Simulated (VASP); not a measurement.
A run of VASP 6.6.1 is set up as follows.

The input INCAR:

```
SYSTEM = Rb2PtAuF6
PREC = Accurate ; ENCUT = 700
EDIFF = 1E-6 ; ISMEAR = 0
SIGMA = 0.0718 ; LREAL = .FALSE.
LASPH = .TRUE. ; NELM = 120
ALGO = Normal ; ISIF = 2
LWAVE = .FALSE. ; LCHARG = .TRUE.
GGA = PE ; LELF = .TRUE.
LVHAR = .TRUE. ; NBANDS = 60
GGA_COMPAT = .FALSE.
```

File KPOINTS:

```
regular mesh
0
G
  5 5 5
  0 0 0
```

The input POSCAR:

```
Rb2PtAuF6
1.0
    0.0000000000      4.5275077071      4.5275077071
    4.5275077071      0.0000000000      4.5275077071
    4.5275077071      4.5275077071      0.0000000000
Au Pt Rb F
1 1 2 6
Direct
    0.5000000000      0.5000000000      0.5000000000
    0.0000000000      0.0000000000      0.0000000000
    0.2500000000      0.2500000000      0.2500000000
    0.7500000000      0.7500000000      0.7500000000
    0.7720386657      0.2279613343      0.2279613343
    0.2279613343      0.7720386657      0.2279613343
    0.2279613343      0.7720386657      0.7720386657
    0.7720386657      0.2279613343      0.7720386657
    0.2279613343      0.2279613343      0.7720386657
    0.7720386657      0.7720386657      0.2279613343
```

Potentials or basis: VASP PAW PBE potentials, release 64 (Au_sv_GW, Pt_sv_GW, Rb_sv, F).

The run is started by

```console
$ cat potpaw_PBE.64/Au_sv_GW/POTCAR potpaw_PBE.64/Pt_sv_GW/POTCAR potpaw_PBE.64/Rb_sv/POTCAR potpaw_PBE.64/F/POTCAR > POTCAR
$ mpirun -np 1 vasp_std > vasp.out
```

Predict the pressure.

-0.2 GPa.

Predict the band gap on the k mesh.

zero (an odd number of electrons rules out a gap without spin polarisation).

Predict the largest force.

0.052 eV/Å.

Forces in eV/Å, atoms in the order of the input:
```
Au   0.000  0.000  0.000
Pt   0.000  0.000  0.000
Rb   0.000  0.000  0.000
Rb   0.000  0.000  0.000
F    0.052  0.000  0.000
F    0.000  0.052  0.000
F   -0.052  0.000  0.000
F    0.000 -0.052  0.000
F    0.000  0.000  0.052
F    0.000  0.000 -0.052
```

Caveat: spin-orbit coupling is left out, which moves the levels of the heavy elements; an odd number of electrons without spin polarisation forces a metal; a magnetic or distorted state may lie lower.

Timing: the PBE single point behind this (10 atoms in its input) took 9.2 min on one MPI rank of Intel Xeon 6975P-C (Granite Rapids). The host was shared with other jobs, which can slow a run.
